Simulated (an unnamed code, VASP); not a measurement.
**Two plane-wave programs on Sc3GeBi6**

Contents of INCAR:

```
  PREC = Accurate
  ENCUT = 600
  EDIFF = 1E-6
  ISMEAR = 0
  SIGMA = 0.1
  LREAL = False
  LASPH = True
  NELM = 100
  ALGO = Fast
  ISIF = 3
  LWAVE = False
  LCHARG = False
  GGA = PE
  IBRION = 2
  NSW = 90
  EDIFFG = -0.04
```

The input KPOINTS:

```
Automatic mesh
0
Gamma
  4 4 4
```

POSCAR

```
Sc3GeBi6
1.0
    0.0000000000      5.0027802700      5.0027802700
    5.0027802700      0.0000000000      5.0027802700
    5.0027802700      5.0027802700      0.0000000000
Sc Ge Bi
3 1 6
Direct
    0.2500000000      0.2500000000      0.2500000000
    0.7500000000      0.7500000000      0.7500000000
    0.5000000000      0.5000000000      0.5000000000
    0.0000000000      0.0000000000      0.0000000000
    0.7755140100      0.2244859900      0.2244859900
    0.2244859900      0.7755140100      0.7755140100
    0.2244859900      0.7755140100      0.2244859900
    0.7755140100      0.2244859900      0.7755140100
    0.2244859900      0.2244859900      0.7755140100
    0.7755140100      0.7755140100      0.2244859900
```

Input for the unnamed code:

```yaml
crystal:
  lattice:
    - [0.0, 5.00278027, 5.00278027]
    - [5.00278027, 0.0, 5.00278027]
    - [5.00278027, 5.00278027, 0.0]
  atoms:
    - { symbol: Sc, position: [0.25, 0.25, 0.25] }
    - { symbol: Sc, position: [0.75, 0.75, 0.75] }
    - { symbol: Sc, position: [0.5, 0.5, 0.5] }
    - { symbol: Ge, position: [0.0, 0.0, 0.0] }
    - { symbol: Bi, position: [0.77551401, 0.22448599, 0.22448599] }
    - { symbol: Bi, position: [0.22448599, 0.77551401, 0.77551401] }
    - { symbol: Bi, position: [0.22448599, 0.77551401, 0.22448599] }
    - { symbol: Bi, position: [0.77551401, 0.22448599, 0.77551401] }
    - { symbol: Bi, position: [0.22448599, 0.22448599, 0.77551401] }
    - { symbol: Bi, position: [0.77551401, 0.77551401, 0.22448599] }
basis:
  ecutwfc: 420
kpoints:
  mp_grid: { grid: [4, 4, 4] }
hamiltonian:
  xc: pbe
scf:
  occupations: { method: gaussian, width: 0.1 }
  lower_state_search: "off"
output:
  forces: true
  stress: true
  eigenvalues: true
relax:
  adjacent_minimum: "off"
  f_tol: 0.04
  max_steps: 70
  cell: { stress_tol: 0.4 }
```

Change from the starting cell: species swapped into the Rb3ErF6 type (Fm-3m, No. 225).

Alike in both runs: task relaxation of cell and atoms; functional PBE; k mesh 4 × 4 × 4; occupations gaussian, width 0.1 eV; no spin polarisation.

```csv
,VASP,unnamed code
version,VASP 6.6.1,unnamed code
potentials or method,"VASP PAW PBE potentials, release 64 (Sc_sv, Ge_d, Bi_d)","scalar-relativistic, plane waves, PAW"
plane-wave cutoff (eV),600,420
valence electrons in the cell,137,137
```

|  | VASP | unnamed code | unnamed code less VASP |
| --- | --- | --- | --- |
| gap on the k mesh at the Fermi level, each at its own relaxed structure (eV) | none | none | - |
| relaxed volume (Å³/atom) | 33.42 | 33.20 | -0.214 |
| relaxed length of the cell vector where the two differ most in proportion (Å) | 7.789 | 7.773 | -0.0167 |

A gap of «none» marks a metal or a gap that the smearing closes.

Neither program's run includes spin-orbit coupling. Noted on VASP's run: the volume moved by over 15 %.

How long it took:

|  | unnamed code | VASP |
| --- | --- | --- |
| wall time | 72 s | not given |
| run on | 1 thread | 1 core |
| processor | AMD EPYC 7B13 (Zen 3) | Intel Xeon 6975P-C (Granite Rapids) |
| launch command | `dft run input.yaml --threads 1 --pin off --max-ram 2560MiB --backend cpu --events-out ev --progress --plain --runs-dir out` | `mpirun -np 1 vasp_std > vasp.out` |

Each time is that of a single run on a host shared with other jobs, which can slow it. The unnamed code's time covers its whole relaxation, of 7 steps. The unnamed code was a development build.
